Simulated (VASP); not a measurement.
# PtS2 in VASP: relaxation of the atoms with PBEsol

Aim: the relaxation of the atoms of PtS2 with PBEsol.

Program: VASP 6.6.1. These are calculated values, not measurements. Logs are shortened: lines on timing, memory, paths and dates and some standing lists are left out, and cuts for length are marked.

### Step 1. The cell of the first run

The cell holds a slab with vacuum, 6 atoms: a = 3.571 Å, b = 3.571 Å, c = 22.161 Å, α = 90.00°, β = 90.00°, γ = 120.00°.

### Step 2. Relaxation of the atoms, PBEsol

INCAR reads:

```
PREC = Accurate
ENCUT = 520
EDIFF = 1E-6
ISMEAR = 0
SIGMA = 0.05
LREAL = F
LASPH = T
NELM = 80
ALGO = Normal
ISIF = 2
LWAVE = F
LCHARG = F
LDIPOL = T
IDIPOL = 3
DIPOL = 0.5 0.5 0.500
GGA = PS
IBRION = 2
NSW = 80
EDIFFG = -0.02
```

KPOINTS reads:

```
regular mesh
0
Gamma
  12 12 1
```

POSCAR reads:

```
PtS2
1.0
    3.5713268725      0.0000000000      0.0000000000
   -1.7856634363      3.0928597968      0.0000000000
    0.0000000000      0.0000000000     22.1614372366
S Pt
4 2
Direct
    0.6666666667      0.3333333333      0.3384257041
    0.3333333333      0.6666666667      0.4464133497
    0.6666666667      0.3333333333      0.5535866503
    0.3333333333      0.6666666667      0.6615742959
    0.0000000000      0.0000000000      0.3924195269
    0.0000000000      0.0000000000      0.6075804731
```

Potentials or basis: VASP PAW PBE potentials, release 64 (S, Pt).

Launch:

```bash
$ cat potpaw_PBE.64/S/POTCAR potpaw_PBE.64/Pt/POTCAR > POTCAR
$ mpirun -np 1 vasp_std > vasp.out
```

OUTCAR:

```text
PREC = Accurate
   ENCUT = 520
   EDIFF = 1E-6
   ISMEAR = 0
   LREAL = F
   LASPH = T
   NELM = 80
   ISIF = 2
   GGA = PS
   IBRION = 2
   NSW = 80
   EDIFFG = -0.02

 ion  position               nearest neighbor table
   1  0.667  0.333  0.338-   5 2.38   5 2.38   5 2.38
   2  0.333  0.667  0.446-   5 2.38   5 2.38   5 2.38
   3  0.667  0.333  0.554-   6 2.38   6 2.38   6 2.38
   4  0.333  0.667  0.662-   6 2.38   6 2.38   6 2.38
   5  0.000  0.000  0.392-   1 2.38   2 2.38   1 2.38   2 2.38   1 2.38   2 2.38
   6  0.000  0.000  0.608-   3 2.38   4 2.38   3 2.38   4 2.38   3 2.38   4 2.38

  LATTYP: Found a hexagonal cell.
 ALAT       =     3.5713268725
 C/A-ratio  =     6.2053791288

  Lattice vectors:

 A1 = (   3.5713268725,   0.0000000000,   0.0000000000)
 A2 = (  -1.7856634363,   3.0928597968,   0.0000000000)
 A3 = (   0.0000000000,   0.0000000000,  22.1614372366)

Analysis of symmetry for initial positions (statically):
=====================================================================
 Subroutine PRICEL returns:
 Original cell was already a primitive cell.

 Routine SETGRP: Setting up the symmetry group for a
 hexagonal supercell.

 Subroutine GETGRP returns: Found 12 space group operations
 (whereof 12 operations were pure point group operations)
 out of a pool of 24 trial point group operations.

The static configuration has the point symmetry D_3d.

Analysis of symmetry for dynamics (positions and initial velocities):
=====================================================================
 Subroutine PRICEL returns:
 Original cell was already a primitive cell.

 Routine SETGRP: Setting up the symmetry group for a
 hexagonal supercell.

 Subroutine GETGRP returns: Found 12 space group operations
 (whereof 12 operations were pure point group operations)
 out of a pool of 24 trial point group operations.

The dynamic configuration has the point symmetry D_3d.

 Subroutine INISYM returns: Found 12 space group operations
 (whereof 12 operations are pure point group operations),
 and found     1 'primitive' translations

----------------------------------------------------------------------------------------

                                     Primitive cell

  volume of cell :     244.7867

  direct lattice vectors                    reciprocal lattice vectors
     3.571326872  0.000000000  0.000000000     0.280007973  0.161662679  0.000000000
    -1.785663436  3.092859797  0.000000000     0.000000000  0.323325358  0.000000000
     0.000000000  0.000000000 22.161437237     0.000000000  0.000000000  0.045123427

  length of vectors
     3.571326872  3.571326873 22.161437237     0.323325358  0.323325358  0.045123427

  position of ions in fractional coordinates (direct lattice)
     0.666666667  0.333333333  0.338425704
     0.333333333  0.666666667  0.446413350
     0.666666667  0.333333333  0.553586650
     0.333333333  0.666666667  0.661574296
     0.000000000  0.000000000  0.392419527
     0.000000000  0.000000000  0.607580473

  ion indices of the primitive-cell ions
   primitive index   ion index
                 1           1
                 2           2
                 3           3
                 4           4
                 5           5
                 6           6

----------------------------------------------------------------------------------------

 KPOINTS: regular mesh

Automatic generation of k-mesh.
 Grid dimensions read from file:
 generate k-points for:   12   12    1

 Generating k-lattice:

  Cartesian coordinates                     Fractional coordinates (reciprocal lattice)
     0.023333998  0.013471890  0.000000000     0.083333333 -0.000000000  0.000000000
     0.000000000  0.026943780  0.000000000     0.000000000  0.083333333  0.000000000
     0.000000000  0.000000000  0.045123427     0.000000000  0.000000000  1.000000000

  Length of vectors
     0.026943780  0.026943780  0.045123427

  Shift w.r.t. Gamma in fractional coordinates (k-lattice)
     0.000000000  0.000000000  0.000000000

 Subroutine IBZKPT returns following result:
 ===========================================

 Found     19 irreducible k-points:

 Following reciprocal coordinates:
            Coordinates               Weight
  0.000000  0.000000  0.000000      1.000000
  0.083333 -0.000000  0.000000      6.000000
  0.166667  0.000000  0.000000      6.000000
  0.250000  0.000000  0.000000      6.000000
  0.333333 -0.000000  0.000000      6.000000
  0.416667 -0.000000  0.000000      6.000000
[... 11 lines left out ...]
  0.333333  0.250000  0.000000     12.000000
  0.333333  0.333333  0.000000      2.000000
   k-points           NKPTS =     19   k-points in BZ     NKDIM =     19   number of bands    NBANDS=     26
   number of dos      NEDOS =    301   number of ions     NIONS =      6
   total plane-waves  NPLWV = 131712
   dimension x,y,z NGX =    28 NGY =   28 NGZ =  168
   dimension x,y,z NGXF=    56 NGYF=   56 NGZF=  336
   ions per type =               4   2
   NGX,Y,Z   is equivalent  to a cutoff of  13.03, 13.03, 12.60 a.u.
   NGXF,Y,Z  is equivalent  to a cutoff of  26.07, 26.07, 25.21 a.u.
 SYSTEM =  unknown system
   PREC   = accura    normal or accurate (medium, high low for compatibility)
   ISTART =      0    job   : 0-new  1-cont  2-samecut
   ICHARG =      2    charge: 1-file 2-atom 10-const
   ISPIN  =      1    spin polarized calculation?
   LNONCOLLINEAR =      F non collinear calculations
   LSORBIT =      F    spin-orbit coupling
   LASPH  =      T    aspherical Exc in radial PAW
   ENCUT  =  520.0 eV  38.22 Ry    6.18 a.u.   6.64  6.64 41.21*2*pi/ulx,y,z
   NELM   =     80;   NELMIN=  2; NELMDL= -5     # of ELM steps
   EDIFF  = 0.1E-05   stopping-criterion for ELM
   LREAL  =      F    real-space projection
   EDIFFG = -.2E-01   stopping-criterion for IOM
   NSW    =     80    number of steps for IOM
   IBRION =      2    ionic relax: 0-MD 1-quasi-New 2-CG
   NFREE  =      1    steps in history (QN), initial steepest desc. (CG)
   ISIF   =      2    stress and relaxation
   ISYM   =      2    0-nonsym 1-usesym 2-fastsym
   POTIM  = 0.5000    time-step for ionic-motion
   TEBEG  =    0.0;   TEEND  =   0.0 temperature during run
   PSTRESS=    0.0 pullay stress
   NELECT =      44.0000    total number of electrons
   NUPDOWN=      -1.0000    fix difference up-down
   EMIN   =  10.00;   EMAX   =-10.00  energy-range for DOS
   EFERMI =   0.00;   METHOD = LEGACY
   ISMEAR =     0;   SIGMA  =   0.05  broadening in eV -4-tet -1-fermi 0-gaus
   EFERMI_NEDOS =   21; number of points for ismear=-14 and -15
   IALGO  =     38    algorithm
   IMIX   =      4    mixing-type and parameters
     AMIX     =   0.40;   BMIX     =  1.00
     AMIX_MAG =   1.60;   BMIX_MAG =  1.00
  volume/ion in A,a.u.               =      40.80       275.32
  Fermi-wavevector in a.u.,A,eV,Ry     =   0.923910  1.745937 11.614072  0.853610
  Thomas-Fermi vector in A             =   2.049599
   LORBIT       =      0    0 simple, 1 ext, 2 COOP (PROOUT), +10 PAW based schemes
   GGA     = PS    functional components
   LHFCALC =     F    Hartree Fock is set to
   AEXX    =    0.0000 exact exchange contribution
   IVDW    =     0    specifies the selected vdW correction
   LEPSILON=     F    determine dielectric tensor
   LRPA    =     F    only Hartree local field effects (RPA)
 conjugate gradient relaxation of ions
 non-spin polarized calculation
 Gauss-broadening in eV      SIGMA  =   0.05
  energy-cutoff  :      520.00
  volume of cell :      244.79
 maximum number of plane-waves:      6659
 NGX is ok and might be reduce to    28

--------------------------------------- Ionic step        1  -------------------------------------------

 number of electron      44.0000000 magnetization

 Free energy of the ion-electron system (eV)
  ---------------------------------------------------
  ext. energy  EPLUGINS =         0.00000000
  ---------------------------------------------------
  free energy    TOTEN  =       -33.92883736 eV

  energy without entropy =      -33.92883736  energy(sigma->0) =      -33.92883736

------------------------ aborting loop because EDIFF is reached ----------------------------------------

  FORCE on cell =-STRESS in cart. coord.  units (eV):
  Direction    XX          YY          ZZ          XY          YZ          ZX
  --------------------------------------------------------------------------------------
  -------------------------------------------------------------------------------------
  Total       -0.9753831     -0.9753831     -0.0725987      0.0000000      0.0000000      0.0000000
  in kB       -6.3840757     -6.3840757     -0.4751727      0.0000000      0.0000000      0.0000000
  external PRESSURE =      -4.4144414 kB  Pullay stress =       0.0000000 kB
[... 25 lines left out ...]
  energy  without entropy=      -33.9288373565  energy(sigma->0) =      -33.92883736

--------------------------------------- Ionic step        2  -------------------------------------------

 number of electron      44.0000000 magnetization

 dipolmoment           0.000000      0.000000      0.000000 electrons x Angstroem

------------------------ aborting loop because EDIFF is reached ----------------------------------------

  FORCE on cell =-STRESS in cart. coord.  units (eV):
  Direction    XX          YY          ZZ          XY          YZ          ZX
  --------------------------------------------------------------------------------------
  -------------------------------------------------------------------------------------
  Total       -0.9858882     -0.9858882     -0.0691370      0.0000000     -0.0000000     -0.0000000
  in kB       -6.4528343     -6.4528343     -0.4525156      0.0000000     -0.0000000     -0.0000000
  external PRESSURE =      -4.4527281 kB  Pullay stress =       0.0000000 kB
[... 25 lines left out ...]
  energy  without entropy=      -33.9306850516  energy(sigma->0) =      -33.93068505

--------------------------------------- Ionic step        3  -------------------------------------------

 number of electron      44.0000000 magnetization

 dipolmoment           0.000000      0.000000     -0.000000 electrons x Angstroem

 Free energy of the ion-electron system (eV)
  ---------------------------------------------------
  ext. energy  EPLUGINS =         0.00000000
  ---------------------------------------------------
  free energy    TOTEN  =       -33.93096517 eV

  energy without entropy =      -33.93096517  energy(sigma->0) =      -33.93096517

 E-fermi :   0.1551     XC(G=0):  -5.3184

 val. band max:       -0.0777456415   @ k =   0.0833   0.0833   0.0000
 cond. band min:       0.7051519487   @ k =   0.2500   0.0000   0.0000
 fundamental gap:      0.7828975902
 Fermi energy:         0.1550956159

 k-point     1 :       0.0000    0.0000    0.0000
  band No.  band energies     occupation
      1     -15.3343      2.00000
      2     -14.9941      2.00000
      3     -13.0214      2.00000
      4     -12.4180      2.00000
      5      -6.7300      2.00000
      6      -6.7300      2.00000
[... 540 lines left out ...]
     25       1.8038      0.00000
     26       1.8038      0.00000

------------------------ aborting loop because EDIFF is reached ----------------------------------------

 vacuum level on the upper side and lower side of the slab       (xc-potential included)        -0.169        -0.169

  FORCE on cell =-STRESS in cart. coord.  units (eV):
  Direction    XX          YY          ZZ          XY          YZ          ZX
  --------------------------------------------------------------------------------------
  -------------------------------------------------------------------------------------
  Total       -0.9990541     -0.9990541     -0.0918006      0.0000000      0.0000000      0.0000000
  in kB       -6.5390076     -6.5390076     -0.6008530      0.0000000      0.0000000      0.0000000
  external PRESSURE =      -4.5596227 kB  Pullay stress =       0.0000000 kB

 VOLUME and BASIS-vectors are now :
 -----------------------------------------------------------------------------
  energy-cutoff  :      520.00
  volume of cell :      244.79
      direct lattice vectors                 reciprocal lattice vectors
     3.571326872  0.000000000  0.000000000     0.280007973  0.161662679  0.000000000
    -1.785663436  3.092859797  0.000000000     0.000000000  0.323325358  0.000000000
     0.000000000  0.000000000 22.161437237     0.000000000  0.000000000  0.045123427
[... 12 lines left out ...]
  FREE ENERGIE OF THE ION-ELECTRON SYSTEM (eV)
  ---------------------------------------------------
  free  energy   TOTEN  =       -33.9309651673 eV

  energy  without entropy=      -33.9309651673  energy(sigma->0) =      -33.93096517

 reached required accuracy - stopping structural energy minimisation

 vacuum level on the upper side and lower side of the slab         5.303         5.303
```

Run time: 4.3 min. Hardware: 1 thread of Intel Xeon 8481C, shared host; peak memory 0.44 GiB.

What came out:

| Property | Result |
| --- | --- |
| Free energy | -33.9310 eV |
| Energy gained by relaxing | 0.4 meV/atom |
| Ionic steps | 3 |
| Largest force after relaxing | 0.013 eV/Å |
| Band gap on the k mesh | 0.78 eV (least direct gap 1.31 eV) |

Forces in eV/Å, atoms in the order of the input:
```
S    0.000  0.000  0.013
S    0.000  0.000 -0.013
S    0.000  0.000  0.013
S    0.000  0.000 -0.013
Pt   0.000  0.000 -0.005
Pt   0.000  0.000  0.005
```

Step by step:
```csv
step,energy change (eV),largest force (eV/Å),pressure (GPa)
1,0.0000,0.1937,-0.44
2,-0.0018,0.0756,-0.45
3,-0.0021,0.0132,-0.46
```

Final structure:
```cif
data_structure
_symmetry_space_group_name_H-M 'P 1'
_symmetry_Int_Tables_number 1
_cell_length_a 3.5713
_cell_length_b 3.5713
_cell_length_c 22.1614
_cell_angle_alpha 90.000
_cell_angle_beta 90.000
_cell_angle_gamma 120.000
_cell_volume 244.79
loop_
_atom_site_label
_atom_site_type_symbol
_atom_site_fract_x
_atom_site_fract_y
_atom_site_fract_z
_atom_site_occupancy
S1 S 0.66667 0.33333 0.33831 1
S2 S 0.33333 0.66667 0.44620 1
S3 S 0.66667 0.33333 0.55380 1
S4 S 0.33333 0.66667 0.66169 1
Pt1 Pt 0.00000 0.00000 0.39273 1
Pt2 Pt 0.00000 0.00000 0.60727 1
```

Caveat: the PAW data sets were made with another functional, which shifts forces and pressure a little; spin-orbit coupling is left out, which moves the levels of the heavy elements.
